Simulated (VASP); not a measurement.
PbS, 2 atoms in the cell. Symmetry: Immm, No. 71, orthorhombic system. The conventional cell has a = 4.133 Å, b = 4.200 Å, c = 5.845 Å, α = 90.00°, β = 90.00°, γ = 90.00°. Pb (site symmetry mmm) has 6 S at 2.92 to 2.95 Å within 3.8 Å. Within 3.8 Å of S (site symmetry mmm) lie 6 Pb at 2.92 to 2.95 Å.  This cell differs from its parent crystal: strained cell.

- Program: VASP 6.6.1
- Task: relaxation of the atoms
- Functional: PBEsol
- Potentials or basis: VASP PAW PBE potentials, release 64 (Pb_d, S)
- Cutoff: 450 eV
- k mesh: 10 × 10 × 10
- Occupations: gaussian, width 0.01 eV
- Spin: no spin polarisation
- Dipole correction: no
- Further INCAR settings: ALGO = Normal; EDIFF = 1e-07; IBRION = 2; EDIFFG = -0.002; NSW = 60

Potentials or basis: VASP PAW PBE potentials, release 64 (Pb_d, S).

Launch:

```sh
$ cat potpaw_PBE.64/Pb_d/POTCAR potpaw_PBE.64/S/POTCAR > POTCAR
$ mpirun -np 1 vasp_std > vasp.out
```

Hardware: 1 thread of Intel Xeon 8259CL, on a shared host.

Task: Estimate the wall time of this run.

Result: It took 3.2 min on 1 thread of Intel Xeon 8259CL, with other jobs on the host, peak memory 0.25 GiB. Counts: scf iterations 13, k points 171, ion steps 1.
